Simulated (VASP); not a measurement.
Here is a VASP 6.6.1 calculation.

INCAR

```
SYSTEM = Ag16B
ALGO = Normal
EDIFF = 1E-6
ENCUT = 420
GGA = PE
GGA_COMPAT = .FALSE.
ISIF = 2
ISMEAR = -1
LASPH = .TRUE.
LCHARG = .FALSE.
LREAL = .FALSE.
LWAVE = .FALSE.
NBANDS = 104
NELM = 120
PREC = Accurate
SIGMA = 1.0
```

The input KPOINTS:

```
k-points
0
G
  3 3 3
  0 0 0
```

POSCAR

```
Ag16B
1.0
   -4.2207197300      4.2207197300      4.2207197300
    4.2207197300     -4.2207197300      4.2207197300
    4.2207197300      4.2207197300     -4.2207197300
Ag B
16 1
Direct
   -0.0109102245     -0.0141102712     -0.0144277526
    0.0110025074      0.2452714386      0.7493815516
   -0.0083704918      0.4957775294      0.4954784098
    0.0110305832      0.7496595847      0.2448139337
    0.2482204617      0.0080302655      0.7492393957
    0.2555174399      0.2515677581      0.4957956543
    0.2555266800      0.4961138464      0.2512647292
    0.2481425129      0.7495252474      0.0076730989
    0.5005906895     -0.0121180754      0.4966380461
    0.4992759849      0.2499496691      0.2496570650
    0.5006063267      0.4969756663     -0.0123597404
    0.4662428746      0.7644099126      0.7641463320
    0.7536369869      0.0072475791      0.2453914418
    0.7536437393      0.2457570193      0.0069145790
    0.7665331287      0.4640760641      0.7613830592
    0.7667047819      0.7617854787      0.4636901110
    0.6038801823      0.6033832291      0.6033853615
```

Potentials or basis: VASP PAW PBE potentials, release 64 (Ag, B).

Run with:

```bash
$ cat potpaw_PBE.64/Ag/POTCAR potpaw_PBE.64/B/POTCAR > POTCAR
$ mpirun -np 1 vasp_std > vasp.out
```

Question: What does it give for the largest force?

Answer: 0.856 eV/Å.

Question: Predict the band gap on the k mesh.

Answer: Zero (an odd number of electrons rules out a gap without spin polarisation).

Forces on the atoms (eV/Å):
```
Ag  -0.115 -0.119 -0.117
Ag   0.035  0.035  0.035
Ag   0.037  0.037  0.038
Ag   0.039  0.037  0.033
Ag   0.037  0.030  0.038
Ag   0.005  0.005  0.036
Ag   0.005  0.038  0.005
Ag   0.036  0.039  0.031
Ag   0.041  0.031  0.040
Ag   0.049  0.006  0.007
Ag   0.041  0.039  0.030
Ag   0.129  0.058  0.061
Ag   0.038  0.034  0.038
Ag   0.037  0.038  0.034
Ag   0.051  0.132  0.048
Ag   0.063  0.057  0.101
B   -0.528 -0.495 -0.457
```

Caveat: so wide a smearing shifts energies and pressures.

Cost: the PBE single point behind this (17 atoms in its input) took 14 min of wall time on one MPI rank of Intel Xeon 8259CL. The host was shared with other jobs.
